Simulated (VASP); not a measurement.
# BN (P6_3/mmc) in VASP: a series of runs

BN is run at these levels: PBE; tasks: relaxation of cell and atoms, single point.

All numbers are computed with VASP 6.6.1; they aren't measurements. Logs are shortened: lines on timing, memory, paths and dates and some standing lists are left out, and cuts for length are marked.

### Step 1. The cell of the first run

Symmetry: P6_3/mmc, No. 194, hexagonal system. Conventional cell: a = 2.498 Å, b = 2.498 Å, c = 6.636 Å, α = 90.00°, β = 90.00°, γ = 120.00°. B (site symmetry -6m2) has 3 N at 1.44 Å within 1.9 Å. Within 1.9 Å of N (site symmetry -6m2) lie 3 B at 1.44 Å.

### Step 2. Relaxation of cell and atoms, PBE, target pressure 30 GPa, at which the enthalpy is minimised

Contents of INCAR:

```
ALGO     = Normal         # electronic algorithm
EDIFF    = 1E-7           # SCF threshold, eV
EDIFFG   = -0.02          # ionic threshold
ENCUT    = 600            # plane-wave cutoff, eV
GGA      = PE             # functional
GGA_COMPAT= F            
IBRION   = 2              # ionic algorithm
ISIF     = 3              # what is computed and relaxed
ISMEAR   = 0              # smearing method
LASPH    = T              # aspherical terms in the spheres
LCHARG   = F              # write CHGCAR
LREAL    = F              # projectors in reciprocal space
LWAVE    = F              # write WAVECAR
NELM     = 120            # most SCF steps
NELMIN   = 4            
NSW      = 80             # ionic steps
PREC     = Accurate       # precision mode
PSTRESS  = 300.0        
SIGMA    = 0.01           # smearing width, eV
```

Contents of KPOINTS:

```
k-points
0
Gamma
  7 7 3
```

Contents of POSCAR:

```
BN
1.0
    2.4982400000      0.0000000000      0.0000000000
   -1.2491200000      2.1635393048      0.0000000000
    0.0000000000      0.0000000000      6.6357000000
B N
2 2
Direct
    0.3333333333      0.6666666667      0.2500000000
    0.6666666667      0.3333333333      0.7500000000
    0.3333333333      0.6666666667      0.7500000000
    0.6666666667      0.3333333333      0.2500000000
```

Potentials or basis: VASP PAW PBE potentials, release 64 (B, N).

Command:

```console
> cat potpaw_PBE.64/B/POTCAR potpaw_PBE.64/N/POTCAR > POTCAR
> mpirun -np 1 vasp_std > vasp.out
```

OUTCAR:

```text
EDIFF = 1E-7
   EDIFFG = -0.02
   ENCUT = 600
   GGA = PE
   IBRION = 2
   ISIF = 3
   ISMEAR = 0
   LASPH = T
   LREAL = F
   NELM = 120
   NELMIN = 4
   NSW = 80
   PREC = Accurate
   PSTRESS = 300.0

 ion  position               nearest neighbor table
   1  0.333  0.667  0.250-   4 1.44   4 1.44   4 1.44
   2  0.667  0.333  0.750-   3 1.44   3 1.44   3 1.44
   3  0.333  0.667  0.750-   2 1.44   2 1.44   2 1.44
   4  0.667  0.333  0.250-   1 1.44   1 1.44   1 1.44

  LATTYP: Found a hexagonal cell.
 ALAT       =     2.4982400000
 C/A-ratio  =     2.6561499296

  Lattice vectors:

 A1 = (   2.4982400000,   0.0000000000,   0.0000000000)
 A2 = (  -1.2491200000,   2.1635393048,   0.0000000000)
 A3 = (   0.0000000000,   0.0000000000,   6.6357000000)

Analysis of symmetry for initial positions (statically):
=====================================================================
 Subroutine PRICEL returns:
 Original cell was already a primitive cell.

 Routine SETGRP: Setting up the symmetry group for a
 hexagonal supercell.

 Subroutine GETGRP returns: Found 24 space group operations
 (whereof 12 operations were pure point group operations)
 out of a pool of 24 trial point group operations.

The static configuration has the point symmetry D_3d.
 The point group associated with its full space group is D_6h.

Analysis of symmetry for dynamics (positions and initial velocities):
=====================================================================
 Subroutine PRICEL returns:
 Original cell was already a primitive cell.

 Routine SETGRP: Setting up the symmetry group for a
 hexagonal supercell.

 Subroutine GETGRP returns: Found 24 space group operations
 (whereof 12 operations were pure point group operations)
 out of a pool of 24 trial point group operations.

The dynamic configuration has the point symmetry D_3d.
 The point group associated with its full space group is D_6h.

 Subroutine INISYM returns: Found 24 space group operations
 (whereof 12 operations are pure point group operations),
 and found     1 'primitive' translations

----------------------------------------------------------------------------------------

                                     Primitive cell

  volume of cell :      35.8662

  direct lattice vectors                    reciprocal lattice vectors
     2.498240000  0.000000000  0.000000000     0.400281798  0.231102804  0.000000000
[... 83 lines left out ...]
   EDIFFG = -.2E-01   stopping-criterion for IOM
   NSW    =     80    number of steps for IOM
   IBRION =      2    ionic relax: 0-MD 1-quasi-New 2-CG
   NFREE  =      1    steps in history (QN), initial steepest desc. (CG)
   ISIF   =      3    stress and relaxation
   ISYM   =      2    0-nonsym 1-usesym 2-fastsym
   POTIM  = 0.5000    time-step for ionic-motion
   TEBEG  =    0.0;   TEEND  =   0.0 temperature during run
   PSTRESS=  300.0 pullay stress
   NELECT =      16.0000    total number of electrons
   NUPDOWN=      -1.0000    fix difference up-down
   EMIN   =  10.00;   EMAX   =-10.00  energy-range for DOS
   EFERMI =   0.00;   METHOD = LEGACY
   ISMEAR =     0;   SIGMA  =   0.01  broadening in eV -4-tet -1-fermi 0-gaus
   EFERMI_NEDOS =   21; number of points for ismear=-14 and -15
   IALGO  =     38    algorithm
   IMIX   =      4    mixing-type and parameters
     AMIX     =   0.40;   BMIX     =  1.00
     AMIX_MAG =   1.60;   BMIX_MAG =  1.00
  volume/ion in A,a.u.               =       8.97        60.51
  Fermi-wavevector in a.u.,A,eV,Ry     =   1.250891  2.363842 21.289433  1.564729
  Thomas-Fermi vector in A             =   2.384864
   LORBIT       =      0    0 simple, 1 ext, 2 COOP (PROOUT), +10 PAW based schemes
   GGA     = PE    functional components
   LHFCALC =     F    Hartree Fock is set to
   AEXX    =    0.0000 exact exchange contribution
   IVDW    =     0    specifies the selected vdW correction
   LEPSILON=     F    determine dielectric tensor
   LRPA    =     F    only Hartree local field effects (RPA)
 conjugate gradient relaxation of ions
 non-spin polarized calculation
 Gauss-broadening in eV      SIGMA  =   0.01
  energy-cutoff  :      600.00
  volume of cell :       35.87
 maximum number of plane-waves:      1216
 NGX is ok and might be reduce to    20

--------------------------------------- Ionic step        1  -------------------------------------------

 number of electron      15.9999998 magnetization

 Free energy of the ion-electron system (eV)
  ---------------------------------------------------
  ext. energy  EPLUGINS =         0.00000000
  ---------------------------------------------------
  free energy    TOTEN  =       -35.15286840 eV

  energy without entropy =      -35.15286840  energy(sigma->0) =      -35.15286840

------------------------ aborting loop because EDIFF is reached ----------------------------------------

  FORCE on cell =-STRESS in cart. coord.  units (eV):
  Direction    XX          YY          ZZ          XY          YZ          ZX
  --------------------------------------------------------------------------------------
  -------------------------------------------------------------------------------------
  Total        1.3643613      1.3643613      0.6129558      0.0000000      0.0000000      0.0000000
  in kB       60.9472737     60.9472737     27.3813001      0.0000000      0.0000000      0.0000000
  external PRESSURE =    -250.2413842 kB  Pullay stress =     300.0000000 kB
[... 103 lines left out ...]
  energy  without entropy=      -34.8399286772  energy(sigma->0) =      -34.83992868

  enthalpy is  TOTEN    =       -28.7007987377 eV   P V=        6.1391299395

[... ionic steps 4 to 7 ...]

--------------------------------------- Ionic step        8  -------------------------------------------

 number of electron      15.9999998 magnetization

------------------------ aborting loop because EDIFF is reached ----------------------------------------
[... 75 lines left out ...]
--------------------------------------- Ionic step       10  -------------------------------------------

 number of electron      15.9999998 magnetization

 Free energy of the ion-electron system (eV)
  ---------------------------------------------------
  ext. energy  EPLUGINS =         0.00000000
  ---------------------------------------------------
  free energy    TOTEN  =       -34.48830667 eV

  energy without entropy =      -34.48830667  energy(sigma->0) =      -34.48830667

 E-fermi :   5.1795     XC(G=0): -11.8189

 val. band max:        5.1242964681   @ k =   0.2857   0.1429   0.0000
 cond. band min:       9.3287173194   @ k =   0.4286   0.1429   0.3333
 fundamental gap:      4.2044208513
 Fermi energy:         5.1794699071

 k-point     1 :       0.0000    0.0000    0.0000
  band No.  band energies     occupation
      1     -13.8785      2.00000
      2     -12.3477      2.00000
      3      -3.1666      2.00000
      4       2.8971      2.00000
      5       3.4408      2.00000
      6       3.4408      2.00000
      7       3.7669      2.00000
      8       3.7669      2.00000
      9      12.9201      0.00000
     10      16.4235      0.00000
     11      16.4235      0.00000
     12      17.1381      0.00000
[... 258 lines left out ...]
  energy  without entropy=      -34.4883066703  energy(sigma->0) =      -34.48830667

  enthalpy is  TOTEN    =       -29.3940529209 eV   P V=        5.0942537494

 reached required accuracy - stopping structural energy minimisation
```

Run time: 44 s. Hardware: 1 thread of Intel Xeon 8481C, shared host; peak memory 0.15 GiB.

Results:

* Free energy: -34.4883 eV
* Relaxed volume: 6.80 Å³/atom
* Relaxed cell: a = 2.467 Å, b = 2.467 Å, c = 5.164 Å, α = 90.00°, β = 90.00°, γ = 120.00°
* Space group after relaxing (to 0.1 Å): P6_3/mmc (No. 194)
* Energy change on relaxing (the run minimises the enthalpy): +166.1 meV/atom
* Ionic steps: 10
* Pressure after relaxing: 29.9 GPa
* Band gap on the k mesh: 4.20 eV (least direct gap 4.56 eV)

Step by step:
```
step  energy change (eV)  largest force (eV/Å)  pressure (GPa)  volume (Å³)
   1              0.0000                0.0000            4.98        35.87
   2              1.4751                0.0000           78.16        29.08
   3              0.3129                0.0000           30.47        32.79
   4              0.3535                0.0000           30.18        30.33
   5              0.5253                0.0000           31.97        28.20
   6              1.6487                0.0000           49.87        23.82
   7              0.6794                0.0000           34.01        27.16
   8              0.7219                0.0000           34.61        26.92
   9              0.5543                0.0000           18.51        27.96
  10              0.6646                0.0000           29.93        27.21
```

Final structure:
```cif
data_structure
_symmetry_space_group_name_H-M 'P 1'
_symmetry_Int_Tables_number 1
_cell_length_a 2.4665
_cell_length_b 2.4665
_cell_length_c 5.1638
_cell_angle_alpha 90.000
_cell_angle_beta 90.000
_cell_angle_gamma 120.000
_cell_volume 27.21
loop_
_atom_site_label
_atom_site_type_symbol
_atom_site_fract_x
_atom_site_fract_y
_atom_site_fract_z
_atom_site_occupancy
B1 B 0.33333 0.66667 0.25000 1
B2 B 0.66667 0.33333 0.75000 1
N1 N 0.33333 0.66667 0.75000 1
N2 N 0.66667 0.33333 0.25000 1
```

Levels at points of the mesh, in eV from the valence-band top:
```tsv
k point	band 4	band 5	band 6	band 7	band 8	band 9	band 10	band 11	band 12
(0.00, 0.00, 0.00)	-2.23	-1.68	-1.68	-1.36	-1.36	7.80	11.30	11.30	12.01
```

Caveat: the cell is relaxed towards a set pressure, so the run minimises the enthalpy, not the energy; the volume moved by over 15 % at a fixed basis, so the end points are rough.

### Step 3. Relaxation of cell and atoms, PBE, target pressure 10 GPa, at which the enthalpy is minimised

Contents of INCAR:

```
PREC     = Accurate       # precision mode
ENCUT    = 600            # plane-wave cutoff, eV
EDIFF    = 1E-7           # SCF threshold, eV
ISMEAR   = 0              # smearing method
SIGMA    = 0.01           # smearing width, eV
LREAL    = False          # projectors in reciprocal space
LASPH    = True           # aspherical terms in the spheres
NELM     = 120            # most SCF steps
ALGO     = Normal         # electronic algorithm
ISIF     = 3              # what is computed and relaxed
LWAVE    = False          # write WAVECAR
LCHARG   = False          # write CHGCAR
GGA      = PE             # functional
IBRION   = 2              # ionic algorithm
NSW      = 80             # ionic steps
EDIFFG   = -0.02          # ionic threshold
PSTRESS  = 100.0        
GGA_COMPAT= False        
NELMIN   = 4
```

Contents of KPOINTS:

```
regular mesh
0
Gamma
  7 7 3
```

POSCAR is that of step 2.

Potentials or basis: VASP PAW PBE potentials, release 64 (B, N).

Command:

```console
> cat potpaw_PBE.64/B/POTCAR potpaw_PBE.64/N/POTCAR > POTCAR
> mpirun -np 1 vasp_std > vasp.out
```

Wall time 45 s (1 thread of Intel Xeon 8481C, shared host); peak memory 0.15 GiB.

The run converged. Its results:

- Free energy: -35.0039 eV
- Relaxed volume: 7.93 Å³/atom
- Relaxed cell: a = 2.493 Å, b = 2.493 Å, c = 5.891 Å, α = 90.00°, β = 90.00°, γ = 120.00°
- Space group after relaxing (to 0.1 Å): P6_3/mmc (No. 194)
- Energy change on relaxing (the run minimises the enthalpy): +37.2 meV/atom
- Ionic steps: 10
- Pressure after relaxing: 10.0 GPa
- Band gap on the k mesh: 4.32 eV (least direct gap 4.49 eV)

Stress tensor (GPa, compression positive):
```
10.06  0.00  0.00
 0.00 10.06  0.00
 0.00  0.00  9.90
```

The path:
```csv
step,energy change (eV),largest force (eV/Å),pressure (GPa),volume (Å³)
1,0.0000,0.0000,4.98,35.87
2,0.0707,0.0000,13.76,34.43
3,0.0519,0.0000,11.93,34.71
4,0.0586,0.0000,11.81,34.29
5,0.0910,0.0000,11.64,33.02
6,0.2407,0.0000,12.57,30.46
7,0.1548,0.0000,11.90,31.63
8,0.1629,0.0000,11.95,31.50
9,0.1362,0.0000,7.91,31.93
10,0.1489,0.0000,10.01,31.70
```

Final structure:
```cif
data_structure
_symmetry_space_group_name_H-M 'P 1'
_symmetry_Int_Tables_number 1
_cell_length_a 2.4927
_cell_length_b 2.4927
_cell_length_c 5.8914
_cell_angle_alpha 90.000
_cell_angle_beta 90.000
_cell_angle_gamma 120.000
_cell_volume 31.70
loop_
_atom_site_label
_atom_site_type_symbol
_atom_site_fract_x
_atom_site_fract_y
_atom_site_fract_z
_atom_site_occupancy
B1 B 0.33333 0.66667 0.25000 1
B2 B 0.66667 0.33333 0.75000 1
N1 N 0.33333 0.66667 0.75000 1
N2 N 0.66667 0.33333 0.25000 1
```

Levels at points of the mesh, in eV from the valence-band top:
```tsv
k point	band 4	band 5	band 6	band 7	band 8	band 9	band 10	band 11	band 12
(0.00, 0.00, 0.00)	-3.40	-1.47	-1.47	-1.35	-1.35	6.12	11.43	11.43	11.62
```

Caveat: the cell is relaxed towards a set pressure, so the run minimises the enthalpy, not the energy.

### Step 4. Single point, PBE

This run uses another cell than the first one, of 6.47 Å³/atom.

Contents of INCAR:

```
ALGO = Normal ; EDIFF = 1E-6
ENCUT = 600 ; GGA = PE
GGA_COMPAT = F ; ISIF = 2
ISMEAR = 0 ; LASPH = T
LCHARG = F ; LREAL = F
LWAVE = F ; NBANDS = 16
NELM = 120 ; PREC = Accurate
SIGMA = 0.01
```

Contents of KPOINTS:

```
k-points
0
Gamma
  7 7 3
```

Contents of POSCAR:

```
BN
1.0
    2.4561423086      0.0000000000      0.0000000000
   -1.2280711543      2.1270816345      0.0000000000
    0.0000000000      0.0000000000      4.9532019873
B N
2 2
Direct
    0.3333333333      0.6666666667      0.2500000000
    0.6666666667      0.3333333333      0.7500000000
    0.3333333333      0.6666666667      0.7500000000
    0.6666666667      0.3333333333      0.2500000000
```

Command:

```console
> cat potpaw_PBE.64/B/POTCAR potpaw_PBE.64/N/POTCAR > POTCAR
> mpirun -np 1 vasp_std > vasp.out
```

Wall time 4.8 s (1 thread of Intel Xeon 8481C, shared host); peak memory 0.13 GiB.

The run converged. Its results:

```yaml
Free_energy: -34.1832 eV
Pressure: 39.9 GPa
Band_gap_on_the_k_mesh: 4.04 eV (least direct gap 4.56 eV)
```

Stress tensor (GPa, compression positive):
```
40.04  0.00  0.00
 0.00 40.04  0.00
 0.00  0.00 39.70
```

Levels at points of the mesh, in eV from the valence-band top:
```tsv
k point	band 4	band 5	band 6	band 7	band 8	band 9	band 10	band 11	band 12	band 13
(0.00, 0.00, 0.00)	-1.98	-1.98	-1.93	-1.54	-1.54	8.33	11.04	11.04	11.95	11.95
```

Caveat: the k points lie up to 0.42 Å⁻¹ apart. PBE gaps usually lie below the measured ones, often by a third to a half.

### Step 5. Summary

| task | cell | gap on the mesh (eV) | pressure (GPa) |
| --- | --- | --- | --- |
| relaxation of cell and atoms | relaxed to 30 GPa from a = 2.498, b = 2.498, c = 6.636 Å, angles 90.0, 90.0, 120.0°, 4 atoms | 4.20 | 29.9 |
| relaxation of cell and atoms | relaxed to 10 GPa from a = 2.498, b = 2.498, c = 6.636 Å, angles 90.0, 90.0, 120.0°, 4 atoms | 4.32 | 10.0 |
| single point | a = 2.456, b = 2.456, c = 4.953 Å, angles 90.0, 90.0, 120.0°, 4 atoms | 4.04 | 39.9 |

Alike in all rows: level PBE; potentials or basis VASP PAW PBE potentials, release 64 (B, N); no spin polarisation; k mesh 7 × 7 × 3; cutoff (eV) 600; smearing gaussian 0.01 eV.

Caveats: some runs use coarse meshes; the cell is relaxed towards a set pressure, so the run minimises the enthalpy, not the energy (at least some runs); the volume moved by over 15 % at a fixed basis, so the end points are rough (at least some runs).

Absolute energies hang on the potentials; compare differences alone.
